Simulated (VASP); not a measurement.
Wanted: the native input for a VASP 6.6.1 run.

```
Task                   : single point
Functional             : PBE
Dispersion             : D3(BJ)
Potentials or basis    : VASP PAW PBE potentials, release 64 (Si, Ni)
Cutoff                 : 520 eV
k mesh                 : 12 × 12 × 8
Occupations            : gaussian, width 0.1 eV
Spin                   : no spin polarisation
Dipole correction      : no
Further INCAR settings : ALGO = Fast; EDIFF = 1e-06; NBANDS = 33
```

The structure of SiNi2 lies in POSCAR:

```
SiNi2
1.0
    3.8706864658      0.0000000000      0.0000000000
   -1.9353432329      3.3521128095      0.0000000000
    0.0000000000      0.0000000000      4.9170081711
Si Ni
2 4
Direct
    0.3333333333      0.6666666667      0.7500000000
    0.6666666667      0.3333333333      0.2500000000
    0.0000000000      0.0000000000      0.0000000000
    0.0000000000      0.0000000000      0.5000000000
    0.3333333333      0.6666666667      0.2500000000
    0.6666666667      0.3333333333      0.7500000000
```

One way to write it, as run:

INCAR

```
SYSTEM = SiNi2
  ALGO = Fast
  EDIFF = 1E-6
  ENCUT = 520
  GGA = PE
  ISIF = 2
  ISMEAR = 0
  IVDW = 12
  LASPH = .TRUE.
  LCHARG = .FALSE.
  LREAL = .FALSE.
  LWAVE = .FALSE.
  NBANDS = 33
  NELM = 80
  PREC = Accurate
  SIGMA = 0.1
```

KPOINTS

```
k-points
0
G
  12 12 8
  0 0 0
```

Potentials or basis: VASP PAW PBE potentials, release 64 (Si, Ni).

The run is started by

```console
$ cat potpaw_PBE.64/Si/POTCAR potpaw_PBE.64/Ni/POTCAR > POTCAR
$ mpirun -np 1 vasp_std > vasp.out
```

Results of the run:

* Pressure: 0.1 GPa
* Band gap on the k mesh: zero (bands 24 and 25 overlap by 3.36 eV)
* Dispersion energy per atom: -0.510 eV

Run time: 5.2 min on 1 thread of AMD EPYC 9755 128-Core Processor, with other jobs on the host, peak memory 0.26 GiB.
